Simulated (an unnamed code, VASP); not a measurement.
# Mn3Si: VASP beside the unnamed code

```xyz
4
Lattice="0.0000 2.8610 2.8610 2.8610 0.0000 2.8610 2.8610 2.8610 0.0000" Properties=species:S:1:pos:R:3 pbc="T T T"
Mn    2.8610    2.8610    2.8610
Mn    1.4305    1.4305    1.4305
Mn    4.2915    4.2915    4.2915
Si    0.0000    0.0000    0.0000
```

Alike in both runs: task single point; functional PBEsol; k mesh 10 × 10 × 10; occupations gaussian, width 0.05 eV; collinear spin.

|  | VASP | unnamed code |
| --- | --- | --- |
| version | VASP 6.6.1 | unnamed code |
| potentials or method | VASP PAW PBE potentials, release 64 (Mn_pv, Si) | scalar-relativistic, plane waves, PAW |
| plane-wave cutoff (eV) | 540 | 420 |
| valence electrons in the cell | 43 | 49 |

VASP gave:

- gap on the k mesh at the Fermi level (eV): none
- pressure (GPa): -15.5
- net moment per atom (μB): 0.25
- size of the moment on the site where the two differ most (μB): 2.65

Estimate the unnamed code's values.

gap on the k mesh at the Fermi level (eV): none; pressure (GPa): -15.8; net moment per atom (μB): 0.25; size of the moment on the site where the two differ most (μB): 2.57.

VASP's potentials were made for PBE, not for PBEsol. Site moments also hang on the region over which each program counts them. A gap of «none» marks a metal or a gap that the smearing closes. VASP's potentials hold 43 valence electrons a cell and the unnamed code's 49, so a difference there can come from the potentials and not from the codes. The unnamed code's warnings: seeded moment not kept.

How long it took:

|  | VASP | unnamed code |
| --- | --- | --- |
| wall time | not given | 12 s |
| run on | 4 cores (one MPI rank each) | 4 threads |
| processor | Intel Xeon Platinum 8259CL (Skylake/Cascade Lake) | AMD EPYC (Zen 3) |
| launch command | `mpirun -np 4 vasp_std > vasp.out` | `dft run input.yaml --threads 4 --pin off --max-ram 9216MiB --backend cpu --events-out ev --progress --plain --runs-dir out` |

Each run was timed once on a shared host, so it is rough. A run may also have computed things that aren't shown. The unnamed code was a development build. These times show the scale of the cost.
